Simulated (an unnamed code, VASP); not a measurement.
One calculation of CsCl, two programs

File INCAR:

```
PREC = Accurate ; ENCUT = 520
EDIFF = 1E-6 ; ISMEAR = 0
SIGMA = 0.05 ; LREAL = False
LASPH = True ; NELM = 100
ALGO = Normal ; ISIF = 2
LWAVE = False ; LCHARG = True
GGA = CA ; LELF = True
LVHAR = True ; NBANDS = 15
```

The input KPOINTS:

```
regular mesh
0
Gamma
  6 6 6
```

File POSCAR:

```
CsCl
1.0
   -0.3705391844      3.3348526595      3.3348526595
    3.3348526595     -0.3705391844      3.3348526595
    3.3348526595      3.3348526595     -0.3705391844
Cs Cl
1 1
Direct
    0.0000000000      0.0000000000      0.0000000000
    0.5000000000      0.5000000000      0.5000000000
```

Input for the unnamed code:

```yaml
crystal:
  lattice:
    - [-0.3705391844, 3.3348526595, 3.3348526595]
    - [3.3348526595, -0.3705391844, 3.3348526595]
    - [3.3348526595, 3.3348526595, -0.3705391844]
  atoms:
    - { symbol: Cs, position: [0.0, 0.0, 0.0] }
    - { symbol: Cl, position: [0.5, 0.5, 0.5] }
basis:
  ecutwfc: 420
kpoints:
  mp_grid: { grid: [6, 6, 6] }
hamiltonian:
  xc: lda
scf:
  occupations: { method: gaussian, width: 0.05 }
output:
  forces: true
  stress: true
  eigenvalues: true
  write_density: true
  write_potential: true
  elf: true
  volumetric_format: npy
```

Alike in both runs: task single point; functional LDA; k mesh 6 × 6 × 6; occupations gaussian, width 0.05 eV; no spin polarisation.

```csv
,VASP,unnamed code
version,VASP 6.6.1,unnamed code
potentials or method,"VASP PAW LDA potentials, release 64 (Cs_sv, Cl), cutoff 520 eV","scalar-relativistic, plane waves, PAW"
valence electrons in the cell,16,16
```

|  | VASP | unnamed code | unnamed code less VASP |
| --- | --- | --- | --- |
| gap on the k mesh at the Fermi level (eV) | 4.35 | 4.35 | -0.001 |
| least direct gap on the mesh (eV) | 4.35 | 4.35 | -0.001 |
| pressure (GPa) | -1.9 | -1.9 | -0.02 |
| traceless stress, the component that is largest in VASP (GPa) | 0.38 | 0.38 | +0.003 |

LDA's correlation is that of Perdew and Zunger in VASP and of Perdew and Wang (1992) in the unnamed code.

Neither program's run includes spin-orbit coupling.

Cost of the runs:

- unnamed code: 2.6 s of wall time on 1 thread of an Arm Neoverse V2, started by `dft run input.yaml --threads 1 --pin off --max-ram 2560MiB --backend cpu --events-out ev --progress --plain --runs-dir out`.

Each run was timed once on a shared host, so it is rough. A time includes anything else that the run computed. The unnamed code was a development build. These times show the scale of the cost.
